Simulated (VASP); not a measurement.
# MgB3 (P6/mmm) in VASP: single point with PBE

Aim: the single point of MgB3 with PBE.

Program: VASP 6.6.1. These are calculated values, not measurements. Logs are shortened: lines on timing, memory, paths and dates and some standing lists are left out, and cuts for length are marked.

### Step 1. The cell of the first run

Symmetry: P6/mmm, No. 191, hexagonal system. Conventional cell: a = 3.676 Å, b = 3.676 Å, c = 4.730 Å, α = 90.00°, β = 90.00°, γ = 120.00°. Mg (site symmetry 6/mmm) has 8 B at 2.12 to 2.36 Å within 2.8 Å. Within 3.2 Å of B (site symmetry 6/mmm) lie 2 Mg at 2.36 Å and 12 B at 3.18 Å. Within 2.8 Å of B (site symmetry -6m2) lie 3 Mg at 2.12 Å and 3 B at 2.12 Å.

### Step 2. Single point, PBE

File INCAR:

```
PREC = Accurate ; ENCUT = 840
EDIFF = 1E-6 ; ISMEAR = 0
SIGMA = 0.1 ; LREAL = F
LASPH = T ; NELM = 120
ALGO = Normal ; ISIF = 2
LWAVE = F ; LCHARG = F
GGA = PE ; NBANDS = 18
GGA_COMPAT = F
```

File KPOINTS:

```
Automatic mesh
0
Gamma
  12 12 10
```

File POSCAR:

```
MgB3
1.0
    3.6758115390      0.0000000000      0.0000000000
   -1.8379057695      3.1833461723      0.0000000000
    0.0000000000      0.0000000000      4.7298420823
Mg B
1 3
Direct
    0.0000000000      0.0000000000      0.0000000000
    0.0000000000      0.0000000000      0.5000000000
    0.3333333333      0.6666666667      0.0000000000
    0.6666666667      0.3333333333      0.0000000000
```

Potentials or basis: VASP PAW PBE potentials, release 64 (Mg_sv, B).

Launch:

```console
> cat potpaw_PBE.64/Mg_sv/POTCAR potpaw_PBE.64/B/POTCAR > POTCAR
> mpirun -np 1 vasp_std > vasp.out
```

OUTCAR:

```text
PREC = Accurate
   ENCUT = 840
   EDIFF = 1E-6
   ISMEAR = 0
   LREAL = F
   LASPH = T
   NELM = 120
   ISIF = 2
   GGA = PE

 ion  position               nearest neighbor table
   1  0.000  0.000  0.000-   3 2.12   4 2.12   4 2.12   3 2.12   4 2.12   3 2.12
   2  0.000  0.000  0.500-
   3  0.333  0.667  0.000-   1 2.12   4 2.12   4 2.12   1 2.12   1 2.12   4 2.12
   4  0.667  0.333  0.000-   3 2.12   1 2.12   3 2.12   1 2.12   1 2.12   3 2.12

  LATTYP: Found a hexagonal cell.
 ALAT       =     3.6758115390
 C/A-ratio  =     1.2867477106

  Lattice vectors:

 A1 = (   3.6758115390,   0.0000000000,   0.0000000000)
 A2 = (  -1.8379057695,   3.1833461723,   0.0000000000)
 A3 = (   0.0000000000,   0.0000000000,   4.7298420823)

Analysis of symmetry for initial positions (statically):
=====================================================================
 Subroutine PRICEL returns:
 Original cell was already a primitive cell.

 Routine SETGRP: Setting up the symmetry group for a
 hexagonal supercell.

 Subroutine GETGRP returns: Found 24 space group operations
 (whereof 24 operations were pure point group operations)
 out of a pool of 24 trial point group operations.

The static configuration has the point symmetry D_6h.

Analysis of symmetry for dynamics (positions and initial velocities):
=====================================================================
 Subroutine PRICEL returns:
 Original cell was already a primitive cell.

 Routine SETGRP: Setting up the symmetry group for a
 hexagonal supercell.

 Subroutine GETGRP returns: Found 24 space group operations
 (whereof 24 operations were pure point group operations)
 out of a pool of 24 trial point group operations.

The dynamic configuration has the point symmetry D_6h.

 Subroutine INISYM returns: Found 24 space group operations
 (whereof 24 operations are pure point group operations),
 and found     1 'primitive' translations

----------------------------------------------------------------------------------------

                                     Primitive cell

  volume of cell :      55.3457

  direct lattice vectors                    reciprocal lattice vectors
     3.675811539  0.000000000  0.000000000     0.272048768  0.157067429  0.000000000
    -1.837905770  3.183346172  0.000000000     0.000000000  0.314134859  0.000000000
     0.000000000  0.000000000  4.729842082     0.000000000  0.000000000  0.211423549

  length of vectors
     3.675811539  3.675811539  4.729842082     0.314134859  0.314134859  0.211423549

  position of ions in fractional coordinates (direct lattice)
     0.000000000  0.000000000  0.000000000
     0.000000000  0.000000000  0.500000000
     0.333333333  0.666666667  0.000000000
     0.666666667  0.333333333  0.000000000

  ion indices of the primitive-cell ions
   primitive index   ion index
                 1           1
                 2           2
                 3           3
                 4           4

----------------------------------------------------------------------------------------

 KPOINTS: Automatic mesh

Automatic generation of k-mesh.
 Grid dimensions read from file:
 generate k-points for:   12   12   10

 Generating k-lattice:

  Cartesian coordinates                     Fractional coordinates (reciprocal lattice)
     0.022670731  0.013088952  0.000000000     0.083333333  0.000000000  0.000000000
     0.000000000  0.026177905  0.000000000     0.000000000  0.083333333  0.000000000
     0.000000000  0.000000000  0.021142355     0.000000000  0.000000000  0.100000000

  Length of vectors
     0.026177905  0.026177905  0.021142355

  Shift w.r.t. Gamma in fractional coordinates (k-lattice)
     0.000000000  0.000000000  0.000000000

 Subroutine IBZKPT returns following result:
 ===========================================

 Found    114 irreducible k-points:

 Following reciprocal coordinates:
            Coordinates               Weight
  0.000000  0.000000  0.000000      1.000000
  0.083333 -0.000000  0.000000      6.000000
  0.166667 -0.000000  0.000000      6.000000
  0.250000 -0.000000  0.000000      6.000000
  0.333333  0.000000  0.000000      6.000000
  0.416667 -0.000000  0.000000      6.000000
[... 16 lines left out ...]
  0.250000 -0.000000  0.100000     12.000000
  0.333333  0.000000  0.100000     12.000000
 [... further k-points ...]
   k-points           NKPTS =    114   k-points in BZ     NKDIM =    114   number of bands    NBANDS=     18
   number of dos      NEDOS =    301   number of ions     NIONS =      4
   total plane-waves  NPLWV =  62208
   dimension x,y,z NGX =    36 NGY =   36 NGZ =   48
   dimension x,y,z NGXF=    72 NGYF=   72 NGZF=   96
   ions per type =               1   3
   NGX,Y,Z   is equivalent  to a cutoff of  16.28, 16.28, 16.87 a.u.
   NGXF,Y,Z  is equivalent  to a cutoff of  32.56, 32.56, 33.74 a.u.
 SYSTEM =  unknown system
   PREC   = accura    normal or accurate (medium, high low for compatibility)
   ISTART =      0    job   : 0-new  1-cont  2-samecut
   ICHARG =      2    charge: 1-file 2-atom 10-const
   ISPIN  =      1    spin polarized calculation?
   LNONCOLLINEAR =      F non collinear calculations
   LSORBIT =      F    spin-orbit coupling
   LASPH  =      T    aspherical Exc in radial PAW
   ENCUT  =  840.0 eV  61.74 Ry    7.86 a.u.   8.69  8.69 11.18*2*pi/ulx,y,z
   NELM   =    120;   NELMIN=  2; NELMDL= -5     # of ELM steps
   EDIFF  = 0.1E-05   stopping-criterion for ELM
   LREAL  =      F    real-space projection
   EDIFFG = 0.1E-04   stopping-criterion for IOM
   NSW    =      0    number of steps for IOM
   IBRION =     -1    ionic relax: 0-MD 1-quasi-New 2-CG
   NFREE  =      0    steps in history (QN), initial steepest desc. (CG)
   ISIF   =      2    stress and relaxation
   ISYM   =      2    0-nonsym 1-usesym 2-fastsym
   POTIM  = 0.5000    time-step for ionic-motion
   TEBEG  =    0.0;   TEEND  =   0.0 temperature during run
   PSTRESS=    0.0 pullay stress
   NELECT =      19.0000    total number of electrons
   NUPDOWN=      -1.0000    fix difference up-down
   EMIN   =  10.00;   EMAX   =-10.00  energy-range for DOS
   EFERMI =   0.00;   METHOD = LEGACY
   ISMEAR =     0;   SIGMA  =   0.10  broadening in eV -4-tet -1-fermi 0-gaus
   EFERMI_NEDOS =   21; number of points for ismear=-14 and -15
   IALGO  =     38    algorithm
   IMIX   =      4    mixing-type and parameters
     AMIX     =   0.40;   BMIX     =  1.00
     AMIX_MAG =   1.60;   BMIX_MAG =  1.00
  volume/ion in A,a.u.               =      13.84        93.37
  Fermi-wavevector in a.u.,A,eV,Ry     =   1.146300  2.166192 17.878091  1.314003
  Thomas-Fermi vector in A             =   2.282984
   LORBIT       =      0    0 simple, 1 ext, 2 COOP (PROOUT), +10 PAW based schemes
   GGA     = PE    functional components
   LHFCALC =     F    Hartree Fock is set to
   AEXX    =    0.0000 exact exchange contribution
   IVDW    =     0    specifies the selected vdW correction
   LEPSILON=     F    determine dielectric tensor
   LRPA    =     F    only Hartree local field effects (RPA)
 non-spin polarized calculation
 Gauss-broadening in eV      SIGMA  =   0.10
  energy-cutoff  :      840.00
  volume of cell :       55.35
 maximum number of plane-waves:      3080
 NGX is ok and might be reduce to    36

 number of electron      18.9999999 magnetization

 Free energy of the ion-electron system (eV)
  ---------------------------------------------------
  ext. energy  EPLUGINS =         0.00000000
  ---------------------------------------------------
  free energy    TOTEN  =       -13.40924939 eV

  energy without entropy =      -13.40144251  energy(sigma->0) =      -13.40534595

 E-fermi :   2.5520     XC(G=0):  -9.4584

 val. band max:        2.5485220033   @ k =   0.0833  -0.0000   0.5000
 cond. band min:       2.5652577191   @ k =   0.3333   0.2500   0.0000
 fundamental gap:      0.0167357157
 Fermi energy:         2.5520159095

 k-point     1 :       0.0000    0.0000    0.0000
  band No.  band energies     occupation
      1     -72.2867      2.00000
      2     -39.0880      2.00000
      3     -39.0880      2.00000
      4     -38.9888      2.00000
      5      -8.7810      2.00000
      6      -2.6376      2.00000
[... 10 lines left out ...]
     17      10.2138      0.00000
     18      14.3341      0.00000

 k-point     2 :       0.0833   -0.0000    0.0000
  band No.  band energies     occupation
      1     -72.2866      2.00000
      2     -39.0886      2.00000
      3     -39.0882      2.00000
      4     -38.9888      2.00000
      5      -8.6958      2.00000
      6      -2.6013      2.00000
[... 10 lines left out ...]
     17      10.5097      0.00000
     18      13.8553      0.00000

 k-point     3 :       0.1667   -0.0000    0.0000
  band No.  band energies     occupation
      1     -72.2865      2.00000
      2     -39.0903      2.00000
      3     -39.0888      2.00000
      4     -38.9886      2.00000
      5      -8.4414      2.00000
      6      -2.5278      2.00000
[... 10 lines left out ...]
     17      11.2441      0.00000
     18      13.0926      0.00000

 k-point     4 :       0.2500   -0.0000    0.0000
  band No.  band energies     occupation
      1     -72.2865      2.00000
      2     -39.0925      2.00000
      3     -39.0895      2.00000
      4     -38.9884      2.00000
      5      -8.0220      2.00000
      6      -2.7643      2.00000
[... 10 lines left out ...]
     17      12.0207      0.00000
     18      12.4346      0.00000

 k-point     5 :       0.3333    0.0000    0.0000
  band No.  band energies     occupation
      1     -72.2865      2.00000
      2     -39.0947      2.00000
      3     -39.0903      2.00000
      4     -38.9882      2.00000
      5      -7.4455      2.00000
      6      -3.7341      2.00000
[... 10 lines left out ...]
     17      11.9497      0.00000
     18      12.2832      0.00000

 k-point     6 :       0.4167   -0.0000    0.0000
  band No.  band energies     occupation
      1     -72.2864      2.00000
      2     -39.0964      2.00000
      3     -39.0908      2.00000
      4     -38.9880      2.00000
      5      -6.7304      2.00000
      6      -4.7847      2.00000
[... 10 lines left out ...]
     17      11.6551      0.00000
     18      12.1907      0.00000

 k-point     7 :       0.5000   -0.0000    0.0000
  band No.  band energies     occupation
      1     -72.2864      2.00000
      2     -39.0970      2.00000
      3     -39.0910      2.00000
      4     -38.9880      2.00000
      5      -6.0943      2.00000
      6      -5.5394      2.00000
[... 10 lines left out ...]
     17      11.5564      0.00000
     18      12.1323      0.00000

 k-point     8 :       0.0833    0.0833    0.0000
  band No.  band energies     occupation
      1     -72.2866      2.00000
      2     -39.0897      2.00000
      3     -39.0886      2.00000
      4     -38.9886      2.00000
      5      -8.5260      2.00000
      6      -2.5411      2.00000
[... 10 lines left out ...]
     17      11.0300      0.00000
     18      13.5453      0.00000
[... 229 lines left out ...]
     17      12.2373      0.00000
     18      14.4435      0.00000

 k-point    20 :       0.0000    0.0000    0.1000
  band No.  band energies     occupation
      1     -72.2866      2.00000
      2     -39.0880      2.00000
      3     -39.0880      2.00000
      4     -38.9888      2.00000
      5      -8.7539      2.00000
      6      -3.0821      2.00000
[... 10 lines left out ...]
     17      10.3039      0.00000
     18      14.5521      0.00000

 k-point    21 :       0.0833   -0.0000    0.1000
  band No.  band energies     occupation
      1     -72.2866      2.00000
      2     -39.0886      2.00000
      3     -39.0882      2.00000
      4     -38.9887      2.00000
      5      -8.6687      2.00000
      6      -3.0267      2.00000
[... 10 lines left out ...]
     17      10.5945      0.00000
     18      14.0105      0.00000

 k-point    22 :       0.1667   -0.0000    0.1000
  band No.  band energies     occupation
      1     -72.2866      2.00000
      2     -39.0903      2.00000
      3     -39.0888      2.00000
      4     -38.9886      2.00000
      5      -8.4147      2.00000
      6      -2.8827      2.00000
[... 10 lines left out ...]
     17      11.3168      0.00000
     18      13.2639      0.00000

 k-point    23 :       0.2500   -0.0000    0.1000
  band No.  band energies     occupation
      1     -72.2865      2.00000
      2     -39.0925      2.00000
      3     -39.0895      2.00000
      4     -38.9884      2.00000
      5      -7.9958      2.00000
      6      -2.8715      2.00000
[... 10 lines left out ...]
     17      12.0890      0.00000
     18      12.6306      0.00000

 k-point    24 :       0.3333    0.0000    0.1000
  band No.  band energies     occupation
      1     -72.2864      2.00000
      2     -39.0948      2.00000
      3     -39.0903      2.00000
      4     -38.9882      2.00000
      5      -7.4202      2.00000
      6      -3.7182      2.00000
[... 10 lines left out ...]
     17      12.1578      0.00000
     18      12.3733      0.00000

 [... further k-points ...]

------------------------ aborting loop because EDIFF is reached ----------------------------------------

  FORCE on cell =-STRESS in cart. coord.  units (eV):
  Direction    XX          YY          ZZ          XY          YZ          ZX
  --------------------------------------------------------------------------------------
  -------------------------------------------------------------------------------------
  Total        0.0056488      0.0056488     -0.0345796      0.0000000      0.0000000      0.0000000
  in kB        0.1635241      0.1635241     -1.0010305      0.0000000      0.0000000      0.0000000
  external PRESSURE =      -0.2246608 kB  Pullay stress =       0.0000000 kB

 VOLUME and BASIS-vectors are now :
 -----------------------------------------------------------------------------
  energy-cutoff  :      840.00
  volume of cell :       55.35
      direct lattice vectors                 reciprocal lattice vectors
     3.675811539  0.000000000  0.000000000     0.272048768  0.157067429  0.000000000
    -1.837905770  3.183346172  0.000000000     0.000000000  0.314134859  0.000000000
     0.000000000  0.000000000  4.729842082     0.000000000  0.000000000  0.211423549

 POSITION                                       TOTAL-FORCE (eV/Angst)
 -----------------------------------------------------------------------------------
      0.00000      0.00000      0.00000        -0.000000      0.000000      0.000000
      0.00000      0.00000      2.36492        -0.000000      0.000000      0.000000
     -0.00000      2.12223      0.00000        -0.000000      0.000000      0.000000
      1.83791      1.06112      0.00000         0.000000      0.000000      0.000000
 -----------------------------------------------------------------------------------
    total drift:                               -0.000000     -0.000000      0.000000

  FREE ENERGIE OF THE ION-ELECTRON SYSTEM (eV)
  ---------------------------------------------------
  free  energy   TOTEN  =       -13.4092493869 eV

  energy  without entropy=      -13.4014425051  energy(sigma->0) =      -13.40534595
```

It took 3.1 min on 1 thread of AMD EPYC 7R43 (Zen 3), shared host; peak memory 0.32 GiB.

Results:

| Item | Value |
| --- | --- |
| Free energy | -13.4092 eV |
| Pressure | 0.0 GPa |
| Band gap on the k mesh | zero (an odd number of electrons rules out a gap without spin polarisation) |

Caveat: an odd number of electrons without spin polarisation forces a metal; a magnetic or distorted state may lie lower.
